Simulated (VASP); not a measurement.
Write the native input for VASP 6.6.1 that does the following.

| Item | Value |
| --- | --- |
| Task | single point |
| Functional | LDA |
| Potentials or basis | VASP PAW LDA potentials, release 64 (Ti_sv) |
| Cutoff | 520 eV |
| k mesh | 12 × 12 × 14 |
| Occupations | gaussian, width 0.15 eV |
| Spin | no spin polarisation |
| Dipole correction | no |
| Further INCAR settings | ALGO = Fast; EDIFF = 1e-06; NBANDS = 25 |

The structure of Ti lies in POSCAR:

```
Ti
1.0
    4.3767255062      0.0000000000      0.0000000000
   -2.1883627531      3.7903554738      0.0000000000
    0.0000000000      0.0000000000      2.7241729401
Ti
3
Direct
    0.0000000000      0.0000000000      0.0000000000
    0.3333333333      0.6666666667      0.5000000000
    0.6666666667      0.3333333333      0.5000000000
```

This isn't the form of Ti at room conditions, which is hcp.

These files were run (other wordings do the same):

INCAR

```
ALGO = Fast
EDIFF = 1E-6
ENCUT = 520
GGA = CA
ISIF = 2
ISMEAR = 0
LASPH = T
LCHARG = F
LREAL = F
LWAVE = F
NBANDS = 25
NELM = 80
PREC = Accurate
SIGMA = 0.15
```

KPOINTS

```
k-points
0
Gamma
  12 12 14
```

Potentials or basis: VASP PAW LDA potentials, release 64 (Ti_sv).

Launch:

```sh
$ cat potpaw_LDA.64/Ti_sv/POTCAR > POTCAR
$ mpirun -np 1 vasp_std > vasp.out
```

It gave:

```yaml
Pressure: 6.4 GPa
Band_gap_on_the_k_mesh: zero (bands 18 and 19 overlap by 0.43 eV)
```

Caveat: the cell stands under pressure.

Run time: 9.6 min on 1 thread of Intel Xeon 8259CL (shared host), peak memory 0.25 GiB.
